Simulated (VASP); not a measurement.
# InBiSe4 (P4/mmm) in VASP: a series of runs

Runs on InBiSe4. Level: PBE. Tasks: single point.

Program: VASP 6.6.1. These are calculated values, not measurements. Logs are shortened: lines on timing, memory, paths and dates and some standing lists are left out, and cuts for length are marked.

## (1) The cell of the first run

Symmetry: P4/mmm, No. 123, tetragonal system. The conventional cell has a = 4.040 Å, b = 4.040 Å, c = 9.307 Å, α = 90.00°, β = 90.00°, γ = 90.00°. Within 4.1 Å of In (site symmetry 4/mmm) lie 10 Se at 3.10 to 3.24 Å and 4 In at 4.04 Å. Bi (site symmetry 4/mmm) has 10 Se at 3.19 to 3.44 Å and 4 Bi at 4.04 Å within 4.2 Å. Se (site symmetry 4mm) has 5 Se at 2.82 to 3.50 Å and 4 Bi at 3.19 Å and 1 In at 3.24 Å within 3.7 Å. Se (site symmetry 4mm) has 1 Se at 2.43 Å and 4 In at 3.10 Å within 3.2 Å.

The cell was generated, and may not be a known phase.

## (2) Single point, PBE

File INCAR:

```
SYSTEM = InBiSe4
PREC = Accurate
ENCUT = 500
EDIFF = 1E-6
ISMEAR = 0
SIGMA = 0.15
LREAL = .FALSE.
LASPH = .TRUE.
NELM = 120
ALGO = Normal
ISIF = 2
LWAVE = .FALSE.
LCHARG = .TRUE.
GGA = PE
LELF = .TRUE.
LVHAR = .TRUE.
NBANDS = 35
GGA_COMPAT = .FALSE.
```

File KPOINTS:

```
regular mesh
0
G
  3 3 2
  0 0 0
```

File POSCAR:

```
InBiSe4
1.0
    4.0399614844      0.0000000000      0.0000000000
    0.0000000000      4.0399614844      0.0000000000
    0.0000000000      0.0000000000      9.3070236521
In Bi Se
1 1 4
Direct
    0.0000000000      0.0000000000      0.0000000000
    0.5000000000      0.5000000000      0.5000000000
    0.0000000000      0.0000000000      0.6516329860
    0.5000000000      0.5000000000      0.1306005930
    0.5000000000      0.5000000000      0.8693994070
    0.0000000000      0.0000000000      0.3483670140
```

Potentials or basis: VASP PAW PBE potentials, release 64 (In_d, Bi_d, Se).

Run with:

```bash
$ cat potpaw_PBE.64/In_d/POTCAR potpaw_PBE.64/Bi_d/POTCAR potpaw_PBE.64/Se/POTCAR > POTCAR
$ mpirun -np 1 vasp_std > vasp.out
```

OUTCAR:

```text
SYSTEM = InBiSe4
   PREC = Accurate
   ENCUT = 500
   EDIFF = 1E-6
   ISMEAR = 0
   LREAL = .FALSE.
   LASPH = .TRUE.
   NELM = 120
   ISIF = 2
   GGA = PE

 ion  position               nearest neighbor table
   1  0.000  0.000  0.000-   4 3.10   5 3.10   4 3.10   5 3.10   4 3.10   5 3.10   4 3.10   5 3.10
                             3 3.24   6 3.24
   2  0.500  0.500  0.500-   3 3.19   6 3.19   3 3.19   6 3.19   3 3.19   6 3.19   3 3.19   6 3.19

   3  0.000  0.000  0.652-   2 3.19   2 3.19   2 3.19   2 3.19   1 3.24
   4  0.500  0.500  0.131-   5 2.43   1 3.10   1 3.10   1 3.10   1 3.10
   5  0.500  0.500  0.869-   4 2.43   1 3.10   1 3.10   1 3.10   1 3.10
   6  0.000  0.000  0.348-   2 3.19   2 3.19   2 3.19   2 3.19   1 3.24

  LATTYP: Found a simple tetragonal cell.
 ALAT       =     4.0399614844
 C/A-ratio  =     2.3037406886

  Lattice vectors:

 A1 = (   4.0399614844,   0.0000000000,   0.0000000000)
 A2 = (   0.0000000000,   4.0399614844,   0.0000000000)
 A3 = (   0.0000000000,   0.0000000000,   9.3070236521)

Analysis of symmetry for initial positions (statically):
=====================================================================
 Subroutine PRICEL returns:
 Original cell was already a primitive cell.

 Routine SETGRP: Setting up the symmetry group for a
 simple tetragonal supercell.

 Subroutine GETGRP returns: Found 16 space group operations
 (whereof 16 operations were pure point group operations)
 out of a pool of 16 trial point group operations.

The static configuration has the point symmetry D_4h.

Analysis of symmetry for dynamics (positions and initial velocities):
=====================================================================
 Subroutine PRICEL returns:
 Original cell was already a primitive cell.

 Routine SETGRP: Setting up the symmetry group for a
 simple tetragonal supercell.

 Subroutine GETGRP returns: Found 16 space group operations
 (whereof 16 operations were pure point group operations)
 out of a pool of 16 trial point group operations.

The dynamic configuration has the point symmetry D_4h.

 Subroutine INISYM returns: Found 16 space group operations
 (whereof 16 operations are pure point group operations),
 and found     1 'primitive' translations

----------------------------------------------------------------------------------------

                                     Primitive cell

  volume of cell :     151.9026

  direct lattice vectors                    reciprocal lattice vectors
     4.039961484  0.000000000  0.000000000     0.247527112  0.000000000  0.000000000
     0.000000000  4.039961484  0.000000000     0.000000000  0.247527112  0.000000000
     0.000000000  0.000000000  9.307023652     0.000000000  0.000000000  0.107445735

  length of vectors
     4.039961484  4.039961484  9.307023652     0.247527112  0.247527112  0.107445735

  position of ions in fractional coordinates (direct lattice)
     0.000000000  0.000000000  0.000000000
     0.500000000  0.500000000  0.500000000
     0.000000000  0.000000000  0.651632986
     0.500000000  0.500000000  0.130600593
     0.500000000  0.500000000  0.869399407
     0.000000000  0.000000000  0.348367014

  ion indices of the primitive-cell ions
   primitive index   ion index
                 1           1
                 2           2
                 3           3
                 4           4
                 5           5
                 6           6

----------------------------------------------------------------------------------------

 KPOINTS: regular mesh

Automatic generation of k-mesh.
 Grid dimensions read from file:
 generate k-points for:    3    3    2

 Generating k-lattice:

  Cartesian coordinates                     Fractional coordinates (reciprocal lattice)
     0.082509037  0.000000000  0.000000000     0.333333333  0.000000000  0.000000000
     0.000000000  0.082509037  0.000000000     0.000000000  0.333333333  0.000000000
     0.000000000  0.000000000  0.053722868     0.000000000  0.000000000  0.500000000

  Length of vectors
     0.082509037  0.082509037  0.053722868

  Shift w.r.t. Gamma in fractional coordinates (k-lattice)
     0.000000000  0.000000000  0.000000000

 Subroutine IBZKPT returns following result:
 ===========================================

 Found      6 irreducible k-points:

 Following reciprocal coordinates:
            Coordinates               Weight
  0.000000  0.000000  0.000000      1.000000
  0.333333  0.000000  0.000000      4.000000
  0.333333  0.333333  0.000000      4.000000
  0.000000  0.000000  0.500000      1.000000
  0.333333  0.000000  0.500000      4.000000
  0.333333  0.333333  0.500000      4.000000
   k-points           NKPTS =      6   k-points in BZ     NKDIM =      6   number of bands    NBANDS=     35
   number of dos      NEDOS =    301   number of ions     NIONS =      6
   total plane-waves  NPLWV =  63000
   dimension x,y,z NGX =    30 NGY =   30 NGZ =   70
   dimension x,y,z NGXF=    60 NGYF=   60 NGZF=  140
   ions per type =               1   1   4
   NGX,Y,Z   is equivalent  to a cutoff of  12.35, 12.35, 12.50 a.u.
   NGXF,Y,Z  is equivalent  to a cutoff of  24.69, 24.69, 25.01 a.u.
 SYSTEM =  InBiSe4
   PREC   = accura    normal or accurate (medium, high low for compatibility)
   ISTART =      0    job   : 0-new  1-cont  2-samecut
   ICHARG =      2    charge: 1-file 2-atom 10-const
   ISPIN  =      1    spin polarized calculation?
   LNONCOLLINEAR =      F non collinear calculations
   LSORBIT =      F    spin-orbit coupling
   LASPH  =      T    aspherical Exc in radial PAW
   ENCUT  =  500.0 eV  36.75 Ry    6.06 a.u.   7.37  7.37 16.97*2*pi/ulx,y,z
   NELM   =    120;   NELMIN=  2; NELMDL= -5     # of ELM steps
   EDIFF  = 0.1E-05   stopping-criterion for ELM
   LREAL  =      F    real-space projection
   EDIFFG = 0.1E-04   stopping-criterion for IOM
   NSW    =      0    number of steps for IOM
   IBRION =     -1    ionic relax: 0-MD 1-quasi-New 2-CG
   NFREE  =      0    steps in history (QN), initial steepest desc. (CG)
   ISIF   =      2    stress and relaxation
   ISYM   =      2    0-nonsym 1-usesym 2-fastsym
   POTIM  = 0.5000    time-step for ionic-motion
   TEBEG  =    0.0;   TEEND  =   0.0 temperature during run
   PSTRESS=    0.0 pullay stress
   NELECT =      52.0000    total number of electrons
   NUPDOWN=      -1.0000    fix difference up-down
   EMIN   =  10.00;   EMAX   =-10.00  energy-range for DOS
   EFERMI =   0.00;   METHOD = LEGACY
   ISMEAR =     0;   SIGMA  =   0.15  broadening in eV -4-tet -1-fermi 0-gaus
   EFERMI_NEDOS =   21; number of points for ismear=-14 and -15
   IALGO  =     38    algorithm
   IMIX   =      4    mixing-type and parameters
     AMIX     =   0.40;   BMIX     =  1.00
     AMIX_MAG =   1.60;   BMIX_MAG =  1.00
  volume/ion in A,a.u.               =      25.32       170.85
  Fermi-wavevector in a.u.,A,eV,Ry     =   1.145216  2.164145 17.844318  1.311520
  Thomas-Fermi vector in A             =   2.281906
   LORBIT       =      0    0 simple, 1 ext, 2 COOP (PROOUT), +10 PAW based schemes
   GGA     = PE    functional components
   LHFCALC =     F    Hartree Fock is set to
   AEXX    =    0.0000 exact exchange contribution
   IVDW    =     0    specifies the selected vdW correction
   LEPSILON=     F    determine dielectric tensor
   LRPA    =     F    only Hartree local field effects (RPA)
 non-spin polarized calculation
 Gauss-broadening in eV      SIGMA  =   0.15
  energy-cutoff  :      500.00
  volume of cell :      151.90
 maximum number of plane-waves:      3897
 NGX is ok and might be reduce to    30

 number of electron      52.0000006 magnetization

 Free energy of the ion-electron system (eV)
  ---------------------------------------------------
  ext. energy  EPLUGINS =         0.00000000
  ---------------------------------------------------
  free energy    TOTEN  =       -19.99544606 eV

  energy without entropy =      -19.96113711  energy(sigma->0) =      -19.97829158

 E-fermi :   5.3704     XC(G=0):  -9.9032

 val. band max:        5.3064455497   @ k =   0.3333   0.0000   0.0000
 cond. band min:       5.4973048072   @ k =   0.3333   0.0000   0.0000
 fundamental gap:      0.1908592575
 Fermi energy:         5.3703862234

 k-point     1 :       0.0000    0.0000    0.0000
  band No.  band energies     occupation
      1     -18.5419      2.00000
      2     -18.5003      2.00000
      3     -18.4472      2.00000
      4     -18.4404      2.00000
      5     -18.4404      2.00000
      6      -9.5346      2.00000
[... 27 lines left out ...]
     34      10.8935      0.00000
     35      10.9051      0.00000

 k-point     2 :       0.3333    0.0000    0.0000
  band No.  band energies     occupation
      1     -18.5259      2.00000
      2     -18.5085      2.00000
      3     -18.4492      2.00000
      4     -18.4393      2.00000
      5     -18.4379      2.00000
      6      -9.0471      2.00000
[... 27 lines left out ...]
     34      11.1204      0.00000
     35      11.8287      0.00000

 k-point     3 :       0.3333    0.3333    0.0000
  band No.  band energies     occupation
      1     -18.5209      2.00000
      2     -18.5068      2.00000
      3     -18.4476      2.00000
      4     -18.4469      2.00000
      5     -18.4322      2.00000
      6      -9.3287      2.00000
[... 27 lines left out ...]
     34      10.7888      0.00000
     35      12.2115      0.00000

 k-point     4 :       0.0000    0.0000    0.5000
  band No.  band energies     occupation
      1     -18.5419      2.00000
      2     -18.5003      2.00000
      3     -18.4472      2.00000
      4     -18.4404      2.00000
      5     -18.4404      2.00000
      6      -9.3354      2.00000
[... 27 lines left out ...]
     34       9.6882      0.00000
     35      11.9894      0.00000

 k-point     5 :       0.3333    0.0000    0.5000
  band No.  band energies     occupation
      1     -18.5259      2.00000
      2     -18.5085      2.00000
      3     -18.4492      2.00000
      4     -18.4393      2.00000
      5     -18.4379      2.00000
      6      -9.0134      2.00000
[... 27 lines left out ...]
     34      10.0808      0.00000
     35      11.8439      0.00000

 k-point     6 :       0.3333    0.3333    0.5000
  band No.  band energies     occupation
      1     -18.5209      2.00000
      2     -18.5068      2.00000
      3     -18.4476      2.00000
      4     -18.4469      2.00000
      5     -18.4322      2.00000
      6      -9.3247      2.00000
[... 27 lines left out ...]
     34      10.8655      0.00000
     35      13.3247      0.00000

------------------------ aborting loop because EDIFF is reached ----------------------------------------

  FORCE on cell =-STRESS in cart. coord.  units (eV):
  Direction    XX          YY          ZZ          XY          YZ          ZX
  --------------------------------------------------------------------------------------
  -------------------------------------------------------------------------------------
  Total       -0.1171951     -0.1171951      0.5765322      0.0000000      0.0000000      0.0000000
  in kB       -1.2361035     -1.2361035      6.0809138      0.0000000      0.0000000      0.0000000
  external PRESSURE =       1.2029023 kB  Pullay stress =       0.0000000 kB

 VOLUME and BASIS-vectors are now :
 -----------------------------------------------------------------------------
  energy-cutoff  :      500.00
  volume of cell :      151.90
      direct lattice vectors                 reciprocal lattice vectors
     4.039961484  0.000000000  0.000000000     0.247527112  0.000000000  0.000000000
     0.000000000  4.039961484  0.000000000     0.000000000  0.247527112  0.000000000
     0.000000000  0.000000000  9.307023652     0.000000000  0.000000000  0.107445735

 POSITION                                       TOTAL-FORCE (eV/Angst)
 -----------------------------------------------------------------------------------
      0.00000      0.00000      0.00000        -0.000000     -0.000000      0.000000
      2.01998      2.01998      4.65351        -0.000000     -0.000000      0.000000
      0.00000      0.00000      6.06476        -0.000000     -0.000000     -0.038784
      2.01998      2.01998      1.21550        -0.000000      0.000000     -0.019705
      2.01998      2.01998      8.09152         0.000000      0.000000      0.019705
      0.00000      0.00000      3.24226        -0.000000     -0.000000      0.038784
 -----------------------------------------------------------------------------------
    total drift:                                0.000000      0.000000      0.000000

  FREE ENERGIE OF THE ION-ELECTRON SYSTEM (eV)
  ---------------------------------------------------
  free  energy   TOTEN  =       -19.9954460608 eV

  energy  without entropy=      -19.9611371078  energy(sigma->0) =      -19.97829158
```

Wall time 36 s (1 thread of Intel Xeon 8481C, shared host); peak memory 0.25 GiB.

Results:

* Free energy: -19.9954 eV
* Pressure: 0.1 GPa
* Largest force: 0.039 eV/Å
* Band gap on the k mesh: zero (bands 26 and 27 overlap by 0.40 eV)

Forces in eV/Å, atoms in the order of the input:
```
In   0.000  0.000  0.000
Bi   0.000  0.000  0.000
Se   0.000  0.000 -0.039
Se   0.000  0.000 -0.020
Se   0.000  0.000  0.020
Se   0.000  0.000  0.039
```

Caveat: the k points lie up to 0.52 Å⁻¹ apart; spin-orbit coupling is left out, which moves the levels of the heavy elements.

## (3) Single point, PBE

This run uses another cell than the first one.

File INCAR:

```
PREC = Accurate ; ENCUT = 500
EDIFF = 1E-6 ; ISMEAR = 0
SIGMA = 0.15 ; LREAL = F
LASPH = T ; NELM = 120
ALGO = Normal ; ISIF = 2
LWAVE = F ; LCHARG = F
GGA = PE ; NBANDS = 35
GGA_COMPAT = F
```

File KPOINTS:

```
regular mesh
0
Gamma
  2 2 2
```

File POSCAR:

```
InBiSe4
1.0
    7.6221133604      0.0000000000      0.0000000000
    0.0000000000      7.6221133604      0.0000000000
    0.0000000000      0.0000000000      5.6711456053
In Bi Se
1 1 4
Direct
    0.5000000000      0.5000000000      0.0000000000
    0.0000000000      0.0000000000      0.0000000000
    0.7464121571      0.7464121571      0.0000000000
    0.2535878429      0.2535878429      0.0000000000
    0.2535878429      0.7464121571      0.0000000000
    0.7464121571      0.2535878429      0.0000000000
```

Potentials or basis: VASP PAW PBE potentials, release 64 (In_d, Bi_d, Se).

Run with:

```bash
$ cat potpaw_PBE.64/In_d/POTCAR potpaw_PBE.64/Bi_d/POTCAR potpaw_PBE.64/Se/POTCAR > POTCAR
$ mpirun -np 1 vasp_std > vasp.out
```

Run time: 81 s. Hardware: 1 thread of Intel Xeon 8481C, shared host; peak memory 0.36 GiB.

Results (log left out):

* Free energy: -17.8366 eV
* Pressure: 0.0 GPa
* Largest force: 0.004 eV/Å
* Band gap on the k mesh: 0.07 eV (least direct gap 0.08 eV)

Forces on the atoms (eV/Å):
```
In   0.000  0.000  0.000
Bi   0.000  0.000  0.000
Se  -0.003 -0.003  0.000
Se   0.003  0.003  0.000
Se   0.003 -0.003  0.000
Se  -0.003  0.003  0.000
```

Stress tensor (GPa, compression positive):
```
-0.02  0.00  0.00
 0.00 -0.02  0.00
 0.00  0.00  0.14
```

Levels at points of the mesh, in eV from the valence-band top:
```
           k point  band 23  band 24  band 25  band 26  band 27  band 28  band 29  band 30
(0.00, 0.00, 0.00)    -0.40    -0.28    -0.28    -0.24     0.63     0.70     2.66     2.66
(0.50, 0.00, 0.00)    -0.83    -0.45    -0.45    -0.05     0.07     0.11     1.26     3.58
(0.50, 0.50, 0.00)    -0.83    -0.75    -0.66    -0.66     0.48     1.44     2.34     3.41
(0.00, 0.00, 0.50)    -0.39    -0.36    -0.27    -0.27     0.29     0.63     2.72     2.72
(0.50, 0.00, 0.50)    -0.82    -0.60    -0.60     0.00     0.08     0.12     0.98     2.90
(0.50, 0.50, 0.50)    -0.86    -0.86    -0.81    -0.73     0.49     1.19     2.46     3.10
```

Caveat: the k points lie up to 0.55 Å⁻¹ apart; spin-orbit coupling is left out, which moves the levels of the heavy elements. A k mesh can miss the band edges.

The gap in the log of VASP goes by the Fermi energy; the results here count the filled bands.